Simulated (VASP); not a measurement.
# TiSi16 (a cell with a defect) in VASP: relaxation of the atoms with LDA

Aim: the relaxation of the atoms of TiSi16 (a cell with a defect) with LDA.

Everything below comes from runs of VASP 6.6.1. Logs are shortened: lines on timing, memory, paths and dates and some standing lists are left out, and cuts for length are marked.

### Step 1. The cell of the first run

The cell holds a defect, 17 atoms: a = 7.679 Å, b = 7.679 Å, c = 7.679 Å, α = 60.00°, β = 60.00°, γ = 60.00°.

### Step 2. Relaxation of the atoms, LDA

INCAR reads:

```
SYSTEM = TiSi16
PREC     = Accurate       ! precision mode
ENCUT    = 520            ! plane-wave cutoff, eV
EDIFF    = 1E-6           ! SCF threshold, eV
ISMEAR   = 0              ! smearing method
SIGMA    = 0.05           ! smearing width, eV
LREAL    = Auto         
LASPH    = .True.         ! aspherical terms in the spheres
NELM     = 60             ! most SCF steps
ALGO     = Normal         ! electronic algorithm
ISIF     = 2              ! what is computed and relaxed
LWAVE    = .False.        ! write WAVECAR
LCHARG   = .False.        ! write CHGCAR
IBRION   = 2              ! ionic algorithm
NSW      = 80             ! ionic steps
EDIFFG   = -0.03          ! ionic threshold
```

KPOINTS reads:

```
Automatic mesh
0
Gamma
  2 2 2
  0 0 0
```

POSCAR reads:

```
TiSi16
1.0
    0.0000000000      5.4300000000      5.4300000000
    5.4300000000      0.0000000000      5.4300000000
    5.4300000000      5.4300000000      0.0000000000
Si Ti
16 1
Direct
    0.0000000000      0.0000000000      0.0000000000
    0.1250000000      0.1250000000      0.1250000000
    0.0000000000      0.0000000000      0.5000000000
    0.1250000000      0.1250000000      0.6250000000
    0.0000000000      0.5000000000      0.0000000000
    0.1250000000      0.6250000000      0.1250000000
    0.0000000000      0.5000000000      0.5000000000
    0.1250000000      0.6250000000      0.6250000000
    0.5000000000      0.0000000000      0.0000000000
    0.6250000000      0.1250000000      0.1250000000
    0.5000000000      0.0000000000      0.5000000000
    0.6250000000      0.1250000000      0.6250000000
    0.5000000000      0.5000000000      0.0000000000
    0.6250000000      0.6250000000      0.1250000000
    0.5000000000      0.5000000000      0.5000000000
    0.6250000000      0.6250000000      0.6250000000
    0.3653773500      0.8732700800      0.3857307100
```

Potentials or basis: VASP PAW LDA potentials, release 64 (Si, Ti_sv).

The run is started by

```console
cat potpaw_LDA.64/Si/POTCAR potpaw_LDA.64/Ti_sv/POTCAR > POTCAR
mpirun -np 1 vasp_std > vasp.out
```

OUTCAR:

```text
SYSTEM = TiSi16
   PREC = Accurate
   ENCUT = 520
   EDIFF = 1E-6
   ISMEAR = 0
   LREAL = Auto
   LASPH = .True.
   NELM = 60
   ISIF = 2
   IBRION = 2
   NSW = 80
   EDIFFG = -0.03

 ion  position               nearest neighbor table
   1  0.000  0.000  0.000-   2 2.35   4 2.35   6 2.35  10 2.35
   2  0.125  0.125  0.125-   1 2.35   3 2.35   5 2.35   9 2.35  17 2.72
   3  0.000  0.000  0.500-  17 2.29   4 2.35   8 2.35  12 2.35   2 2.35
   4  0.125  0.125  0.625-   1 2.35   3 2.35   7 2.35  11 2.35  17 2.67
   5  0.000  0.500  0.000-   2 2.35   6 2.35   8 2.35  14 2.35
   6  0.125  0.625  0.125-   1 2.35   5 2.35   7 2.35  13 2.35
   7  0.000  0.500  0.500-   4 2.35   6 2.35   8 2.35  16 2.35
   8  0.125  0.625  0.625-   3 2.35   5 2.35   7 2.35  15 2.35  17 2.65
   9  0.500  0.000  0.000-   2 2.35  10 2.35  12 2.35  14 2.35  17 2.42
  10  0.625  0.125  0.125-   1 2.35   9 2.35  11 2.35  13 2.35  17 2.78
  11  0.500  0.000  0.500-   4 2.35  10 2.35  12 2.35  16 2.35  17 2.36
  12  0.625  0.125  0.625-   3 2.35   9 2.35  11 2.35  15 2.35
  13  0.500  0.500  0.000-   6 2.35  10 2.35  14 2.35  16 2.35
  14  0.625  0.625  0.125-   5 2.35   9 2.35  13 2.35  15 2.35  17 2.76
  15  0.500  0.500  0.500-  17 2.34  12 2.35  14 2.35  16 2.35   8 2.35
  16  0.625  0.625  0.625-   7 2.35  11 2.35  13 2.35  15 2.35  17 2.71
  17  0.365  0.873  0.386-   3 2.29  15 2.34  11 2.36   9 2.42   8 2.65   4 2.67  16 2.71   2 2.72
                            14 2.76  10 2.78

  LATTYP: Found a face centered cubic cell.
 ALAT       =    10.8600000000

  Lattice vectors:

 A1 = (   0.0000000000,   5.4300000000,   5.4300000000)
 A2 = (   5.4300000000,   0.0000000000,   5.4300000000)
 A3 = (   5.4300000000,   5.4300000000,   0.0000000000)

Analysis of symmetry for initial positions (statically):
=====================================================================
 Subroutine PRICEL returns:
 Original cell was already a primitive cell.

 Routine SETGRP: Setting up the symmetry group for a
 face centered cubic supercell.

 Subroutine GETGRP returns: Found  1 space group operations
 (whereof  1 operations were pure point group operations)
 out of a pool of 48 trial point group operations.

The static configuration has the point symmetry C_1 .

Analysis of symmetry for dynamics (positions and initial velocities):
=====================================================================
 Subroutine PRICEL returns:
 Original cell was already a primitive cell.

 Routine SETGRP: Setting up the symmetry group for a
 face centered cubic supercell.

 Subroutine GETGRP returns: Found  1 space group operations
 (whereof  1 operations were pure point group operations)
 out of a pool of 48 trial point group operations.

The dynamic configuration has the point symmetry C_1 .

 Subroutine INISYM returns: Found  1 space group operations
 (whereof  1 operations are pure point group operations),
 and found     1 'primitive' translations

----------------------------------------------------------------------------------------

                                     Primitive cell

  volume of cell :     320.2060

  direct lattice vectors                    reciprocal lattice vectors
     0.000000000  5.430000000  5.430000000    -0.092081031  0.092081031  0.092081031
     5.430000000  0.000000000  5.430000000     0.092081031 -0.092081031  0.092081031
     5.430000000  5.430000000  0.000000000     0.092081031  0.092081031 -0.092081031

  length of vectors
     7.679179644  7.679179644  7.679179644     0.159489025  0.159489025  0.159489025

  position of ions in fractional coordinates (direct lattice)
     0.000000000  0.000000000  0.000000000
     0.125000000  0.125000000  0.125000000
     0.000000000  0.000000000  0.500000000
     0.125000000  0.125000000  0.625000000
     0.000000000  0.500000000  0.000000000
     0.125000000  0.625000000  0.125000000
[... 9 lines left out ...]
     0.625000000  0.625000000  0.625000000
     0.365377350  0.873270080  0.385730710

  ion indices of the primitive-cell ions
   primitive index   ion index
                 1           1
                 2           2
                 3           3
                 4           4
                 5           5
                 6           6
[... 9 lines left out ...]
                16          16
                17          17

----------------------------------------------------------------------------------------

 KPOINTS: Automatic mesh

Automatic generation of k-mesh.
 Grid dimensions read from file:
 generate k-points for:    2    2    2

 Generating k-lattice:

  Cartesian coordinates                     Fractional coordinates (reciprocal lattice)
    -0.046040516  0.046040516  0.046040516     0.500000000  0.000000000  0.000000000
     0.046040516 -0.046040516  0.046040516     0.000000000  0.500000000  0.000000000
     0.046040516  0.046040516 -0.046040516     0.000000000  0.000000000  0.500000000

  Length of vectors
     0.079744512  0.079744512  0.079744512

  Shift w.r.t. Gamma in fractional coordinates (k-lattice)
     0.000000000  0.000000000  0.000000000

 Subroutine IBZKPT returns following result:
 ===========================================

 Found      8 irreducible k-points:

 Following reciprocal coordinates:
            Coordinates               Weight
  0.000000  0.000000  0.000000      1.000000
  0.500000  0.000000  0.000000      1.000000
  0.000000  0.500000  0.000000      1.000000
  0.000000  0.000000  0.500000      1.000000
  0.500000  0.500000  0.500000      1.000000
  0.500000  0.500000  0.000000      1.000000
  0.000000  0.500000  0.500000      1.000000
  0.500000  0.000000  0.500000      1.000000
   k-points           NKPTS =      8   k-points in BZ     NKDIM =      8   number of bands    NBANDS=     47
   number of dos      NEDOS =    301   number of ions     NIONS =     17
   total plane-waves  NPLWV = 216000
   dimension x,y,z NGX =    60 NGY =   60 NGZ =   60
   dimension x,y,z NGXF=   120 NGYF=  120 NGZF=  120
   ions per type =              16   1
   NGX,Y,Z   is equivalent  to a cutoff of  12.99, 12.99, 12.99 a.u.
   NGXF,Y,Z  is equivalent  to a cutoff of  25.98, 25.98, 25.98 a.u.
 SYSTEM =  TiSi16
   PREC   = accura    normal or accurate (medium, high low for compatibility)
   ISTART =      0    job   : 0-new  1-cont  2-samecut
   ICHARG =      2    charge: 1-file 2-atom 10-const
   ISPIN  =      1    spin polarized calculation?
   LNONCOLLINEAR =      F non collinear calculations
   LSORBIT =      F    spin-orbit coupling
   LASPH  =      T    aspherical Exc in radial PAW
   ENCUT  =  520.0 eV  38.22 Ry    6.18 a.u.  14.28 14.28 14.28*2*pi/ulx,y,z
   NELM   =     60;   NELMIN=  2; NELMDL= -5     # of ELM steps
   EDIFF  = 0.1E-05   stopping-criterion for ELM
   LREAL  =      T    real-space projection
   EDIFFG = -.3E-01   stopping-criterion for IOM
   NSW    =     80    number of steps for IOM
   IBRION =      2    ionic relax: 0-MD 1-quasi-New 2-CG
   NFREE  =      1    steps in history (QN), initial steepest desc. (CG)
   ISIF   =      2    stress and relaxation
   ISYM   =      2    0-nonsym 1-usesym 2-fastsym
   POTIM  = 0.5000    time-step for ionic-motion
   TEBEG  =    0.0;   TEEND  =   0.0 temperature during run
   PSTRESS=    0.0 pullay stress
   NELECT =      76.0000    total number of electrons
   NUPDOWN=      -1.0000    fix difference up-down
   EMIN   =  10.00;   EMAX   =-10.00  energy-range for DOS
   EFERMI =   0.00;   METHOD = LEGACY
   ISMEAR =     0;   SIGMA  =   0.05  broadening in eV -4-tet -1-fermi 0-gaus
   EFERMI_NEDOS =   21; number of points for ismear=-14 and -15
   IALGO  =     38    algorithm
   IMIX   =      4    mixing-type and parameters
     AMIX     =   0.40;   BMIX     =  1.00
     AMIX_MAG =   1.60;   BMIX_MAG =  1.00
  volume/ion in A,a.u.               =      18.84       127.11
  Fermi-wavevector in a.u.,A,eV,Ry     =   1.013607  1.915439 13.978610  1.027399
  Thomas-Fermi vector in A             =   2.146786
   LORBIT       =      0    0 simple, 1 ext, 2 COOP (PROOUT), +10 PAW based schemes
   GGA     = CA    functional components
   LHFCALC =     F    Hartree Fock is set to
   AEXX    =    0.0000 exact exchange contribution
   IVDW    =     0    specifies the selected vdW correction
   LEPSILON=     F    determine dielectric tensor
   LRPA    =     F    only Hartree local field effects (RPA)
 conjugate gradient relaxation of ions
 non-spin polarized calculation
 Gauss-broadening in eV      SIGMA  =   0.05
  energy-cutoff  :      520.00
  volume of cell :      320.21
 maximum number of plane-waves:      8646
 NGX is ok and might be reduce to    60

--------------------------------------- Ionic step        1  -------------------------------------------

 number of electron      76.0000003 magnetization

 Free energy of the ion-electron system (eV)
  ---------------------------------------------------
  ext. energy  EPLUGINS =         0.00000000
  ---------------------------------------------------
  free energy    TOTEN  =      -101.68676281 eV

  energy without entropy =     -101.64431884  energy(sigma->0) =     -101.66554083

------------------------ aborting loop because EDIFF is reached ----------------------------------------

  FORCE on cell =-STRESS in cart. coord.  units (eV):
  Direction    XX          YY          ZZ          XY          YZ          ZX
  --------------------------------------------------------------------------------------
  -------------------------------------------------------------------------------------
  Total        1.9291480      1.9554091      1.9161743     -0.7217310      0.5684498      0.0672935
  in kB        9.6526517      9.7840514      9.5877371     -3.6112407      2.8442857      0.3367086
  external PRESSURE =       9.6748134 kB  Pullay stress =       0.0000000 kB
[... 342 lines left out ...]
  energy  without entropy=     -102.0186014443  energy(sigma->0) =     -102.03011802

--------------------------------------- Ionic step        8  -------------------------------------------

 number of electron      75.9999998 magnetization

 Free energy of the ion-electron system (eV)
  ---------------------------------------------------
  ext. energy  EPLUGINS =         0.00000000
  ---------------------------------------------------
  free energy    TOTEN  =      -102.04178104 eV

  energy without entropy =     -102.01872592  energy(sigma->0) =     -102.03025348

 E-fermi :   6.8120     XC(G=0):  -9.9272

 val. band max:        6.7705395614   @ k =   0.5000   0.5000   0.0000
 cond. band min:       6.8390332777   @ k =   0.5000   0.5000   0.5000
 fundamental gap:      0.0684937163
 Fermi energy:         6.8119704285

 k-point     1 :       0.0000    0.0000    0.0000
  band No.  band energies     occupation
      1     -49.2749      2.00000
      2     -26.0409      2.00000
      3     -26.0372      2.00000
      4     -26.0324      2.00000
      5      -5.7683      2.00000
      6      -3.5448      2.00000
[... 433 lines left out ...]
  FREE ENERGIE OF THE ION-ELECTRON SYSTEM (eV)
  ---------------------------------------------------
  free  energy   TOTEN  =      -102.0417810405 eV

  energy  without entropy=     -102.0187259234  energy(sigma->0) =     -102.03025348

 reached required accuracy - stopping structural energy minimisation
```

Run time: 11 min. Hardware: 1 thread of Intel Xeon Platinum 8488C (Sapphire Rapids), shared host; peak memory 0.4 GiB.

What came out:

| Item | Value |
| --- | --- |
| Free energy | -102.0418 eV |
| Energy gained by relaxing | 20.9 meV/atom |
| Ionic steps | 8 |
| Pressure after relaxing | 0.1 GPa |
| Largest force after relaxing | 0.024 eV/Å |
| Band gap on the k mesh | zero (bands 38 and 39 overlap by 0.40 eV) |

Forces in eV/Å, atoms in the order of the input:
```
Si  -0.001 -0.003  0.005
Si   0.007  0.000 -0.007
Si   0.000  0.006 -0.001
Si  -0.005 -0.003 -0.002
Si  -0.006 -0.004  0.001
Si   0.002  0.000 -0.002
Si   0.005  0.008 -0.004
Si   0.002 -0.002  0.005
Si  -0.013 -0.016  0.012
Si   0.005  0.005 -0.001
Si   0.003  0.000 -0.008
Si  -0.002  0.004  0.006
Si  -0.002 -0.002  0.003
Si   0.000  0.005 -0.005
Si   0.006  0.001 -0.004
Si  -0.001 -0.004  0.000
Ti   0.000  0.004  0.002
```

The path:
| step | energy change (eV) | largest force (eV/Å) | pressure (GPa) |
| --- | --- | --- | --- |
| 1 | 0.0000 | 2.1168 | 0.97 |
| 2 | -0.3395 | 0.5773 | 0.11 |
| 3 | -0.3406 | 0.4334 | 0.13 |
| 4 | -0.3523 | 0.1916 | 0.10 |
| 5 | -0.3530 | 0.1308 | 0.11 |
| 6 | -0.3547 | 0.0610 | 0.12 |
| 7 | -0.3549 | 0.0323 | 0.13 |
| 8 | -0.3550 | 0.0237 | 0.12 |

Final structure:
```
CELL_PARAMETERS angstrom
0.00000 5.43000 5.43000
5.43000 0.00000 5.43000
5.43000 5.43000 0.00000
ATOMIC_POSITIONS crystal
Si 0.00112 0.99543 0.00194
Si 0.12107 0.12788 0.12312
Si 0.98720 0.00417 0.50441
Si 0.12137 0.12797 0.62822
Si 0.00114 0.50145 0.00198
Si 0.12504 0.62502 0.12493
Si 0.00129 0.50162 0.49538
Si 0.12145 0.62227 0.62824
Si 0.50299 0.00321 0.99054
Si 0.62766 0.12782 0.12276
Si 0.50350 0.00369 0.50399
Si 0.62317 0.12467 0.62702
Si 0.49543 0.50133 0.00183
Si 0.62768 0.62160 0.12285
Si 0.50362 0.48844 0.50410
Si 0.62777 0.62191 0.62817
Ti 0.37389 0.87477 0.37624
```

Levels at points of the mesh, in eV from the Fermi level:
| k point | band 34 | band 35 | band 36 | band 37 | band 38 | band 39 | band 40 | band 41 |
| --- | --- | --- | --- | --- | --- | --- | --- | --- |
| (0.00, 0.00, 0.00) | -0.95 | -0.95 | -0.95 | -0.38 | -0.37 | -0.37 | -0.11 | -0.11 |
| (0.50, 0.00, 0.00) | -1.94 | -1.30 | -1.30 | -0.28 | 0.03 | 0.04 | 0.44 | 0.44 |
| (0.00, 0.50, 0.00) | -1.94 | -1.30 | -1.30 | -0.29 | 0.03 | 0.04 | 0.44 | 0.44 |
| (0.00, 0.00, 0.50) | -1.93 | -1.31 | -1.30 | -0.29 | 0.03 | 0.04 | 0.45 | 0.45 |
| (0.50, 0.50, 0.50) | -1.94 | -1.30 | -1.30 | -0.29 | 0.03 | 0.04 | 0.44 | 0.44 |
| (0.50, 0.50, 0.00) | -1.94 | -1.94 | -1.82 | -0.72 | -0.04 | 0.57 | 0.57 | 1.08 |
| (0.00, 0.50, 0.50) | -1.94 | -1.94 | -1.82 | -0.72 | -0.04 | 0.57 | 0.57 | 1.08 |
| (0.50, 0.00, 0.50) | -1.94 | -1.94 | -1.82 | -0.72 | -0.04 | 0.57 | 0.57 | 1.08 |

Caveat: the k points lie up to 0.50 Å⁻¹ apart.

The gap in the log of VASP goes by the Fermi energy; the results here count the filled bands.